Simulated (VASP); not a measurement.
Write the native input for VASP 6.6.1 that does the following.

| Quantity | Value |
| --- | --- |
| Task | single point |
| Functional | PBE |
| Dispersion | D3(BJ) |
| Potentials or basis | VASP PAW PBE potentials, release 64 (C, O) |
| Cutoff | 520 eV |
| k mesh | 6 × 6 × 6 |
| Occupations | gaussian, width 0.02 eV |
| Spin | no spin polarisation |
| Dipole correction | no |
| Further INCAR settings | ALGO = Normal; EDIFF = 1e-06; NBANDS = 25 |

The structure of CO2 lies in POSCAR:

```
CO2
1.0
    4.2603580605      0.0000000000      0.0000000000
    0.0000000000      4.2603580605      0.0000000000
    0.0000000000      0.0000000000      4.5688017474
C O
2 4
Direct
    0.5000000000      0.5000000000      0.5000000000
    0.0000000000      0.0000000000      0.0000000000
    0.3061479640      0.6938520360      0.5000000000
    0.6938520360      0.3061479640      0.5000000000
    0.1938520360      0.1938520360      0.0000000000
    0.8061479640      0.8061479640      0.0000000000
```

One way to write it, as run:

INCAR

```
ALGO     = Normal         # electronic algorithm
EDIFF    = 1E-6           # SCF threshold, eV
ENCUT    = 520            # plane-wave cutoff, eV
GGA      = PE             # functional
ISIF     = 2              # what is computed and relaxed
ISMEAR   = 0              # smearing method
IVDW     = 12             # dispersion correction
LASPH    = True           # aspherical terms in the spheres
LCHARG   = False          # write CHGCAR
LREAL    = False          # projectors in reciprocal space
LWAVE    = False          # write WAVECAR
NBANDS   = 25             # bands
NELM     = 80             # most SCF steps
PREC     = Accurate       # precision mode
SIGMA    = 0.02           # smearing width, eV
```

KPOINTS

```
k-points
0
Gamma
  6 6 6
```

Potentials or basis: VASP PAW PBE potentials, release 64 (C, O).

Launch:

```console
$ cat potpaw_PBE.64/C/POTCAR potpaw_PBE.64/O/POTCAR > POTCAR
$ mpirun -np 1 vasp_std > vasp.out
```

It gave:

The pressure is 2.8 GPa and the largest force is 0.643 eV/Å. The band gap on the k mesh is 6.61 eV (least direct gap 7.06 eV). The dispersion energy per atom is -0.076 eV.

It took 80 s on 1 thread of Intel Xeon 8259CL (shared host), peak memory 0.22 GiB.
